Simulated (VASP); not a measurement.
Write the native input for VASP 6.6.1 that does the following.

| Quantity | Value |
| --- | --- |
| Task | single point |
| Functional | r2SCAN |
| Dispersion | D3(BJ) |
| Potentials or basis | VASP PAW PBE potentials, release 64 (O, C) |
| Cutoff | 520 eV |
| k mesh | 1 × 1 × 1 |
| Occupations | fermi-dirac, width 0.05 eV |
| Spin | no spin polarisation |
| Dipole correction | no |
| Further INCAR settings | LREAL = Auto; ALGO = Normal; EDIFF = 1e-07; NBANDS = 54 |

CO:

```
CELL_PARAMETERS angstrom
7.74175 0.00000 0.00000
0.00000 7.74175 0.00000
0.00000 0.00000 7.74175
ATOMIC_POSITIONS crystal
O 0.77716 0.75803 0.52779
O 0.99874 0.52751 0.93019
O 0.21801 0.03433 0.59504
O 0.10205 0.11814 0.15070
O 0.25801 0.48199 0.30719
O 0.68188 0.44095 0.20570
O 0.64422 0.81964 0.99132
O 0.78505 0.22398 0.58147
C 0.85076 0.80157 0.41009
C 0.08084 0.63524 0.87692
C 0.28203 0.91960 0.53254
C 0.01562 0.08423 0.03861
C 0.16017 0.48535 0.41477
C 0.64594 0.30877 0.15675
C 0.58260 0.90859 0.89402
C 0.70844 0.31041 0.67001
```

One way to write it, as run:

POSCAR

```
CO
1.0
    7.7417530000      0.0000000000      0.0000000000
    0.0000000000      7.7417530000      0.0000000000
    0.0000000000      0.0000000000      7.7417530000
O C
8 8
Direct
    0.7771620840      0.7580296505      0.5277913597
    0.9987393522      0.5275118506      0.9301906711
    0.2180107746      1.0343303915      0.5950425391
    0.1020546942      0.1181446314      0.1507021090
    0.2580098603      0.4819906416      0.3071853262
    0.6818792681      0.4409538707      0.2057013666
    0.6442219541      0.8196398595      0.9913150794
    0.7850456308      0.2239767565      0.5814683494
    0.8507554542      0.8015673406      0.4100863902
    1.0808359250      0.6352433782      0.8769189379
    0.2820287576      0.9196013246      0.5325375805
    0.0156237639      0.0842277955      0.0386122830
    0.1601734644      0.4853517749      0.4147671980
    0.6459410532      0.3087655093      0.1567498844
    0.5826006175      0.9085897929      0.8940194465
    0.7084393457      0.3104149318      0.6700053790
```

INCAR.step1

```
  ALGO = Normal
  EDIFF = 1E-4
  ENCUT = 520
  GGA = PE
  ISMEAR = -1
  LASPH = T
  LCHARG = F
  LREAL = Auto
  LWAVE = T
  NBANDS = 54
  NELM = 100
  PREC = Accurate
  SIGMA = 0.05
```

INCAR.step2

```
  ALGO = Normal
  EDIFF = 1E-7
  ENCUT = 520
  ISIF = 2
  ISMEAR = -1
  ISTART = 1
  IVDW = 12
  LASPH = T
  LCHARG = F
  LMIXTAU = T
  LREAL = Auto
  LWAVE = F
  METAGGA = R2SCAN
  NBANDS = 54
  NELM = 100
  PREC = Accurate
  SIGMA = 0.05
  VDW_A1 = 0.49484001
  VDW_A2 = 5.73083694
  VDW_S6 = 1.0
  VDW_S8 = 0.78981345
```

KPOINTS

```
k-points
0
Gamma
  1 1 1
```

Potentials or basis: VASP PAW PBE potentials, release 64 (O, C).

Launch:

```console
$ cat potpaw_PBE.64/O/POTCAR potpaw_PBE.64/C/POTCAR > POTCAR
$ cp INCAR.step1 INCAR
$ mpirun -np 1 vasp_gam > vasp.out
$ cp INCAR.step2 INCAR
$ mpirun -np 1 vasp_gam > vasp.out
```

Results of the run:

* Pressure: 0.8 GPa
* Largest force: 1.086 eV/Å
* Dispersion energy per atom: -0.024 eV

Caveat: the k points lie up to 0.81 Å⁻¹ apart, too coarse for converged energies, forces and pressures; the PAW data sets were made with another functional, which shifts forces and pressure a little.

It took 4.1 min on 1 thread of AMD EPYC 7R43 64-Core Processor (Zen 3), on a shared host, peak memory 0.48 GiB.
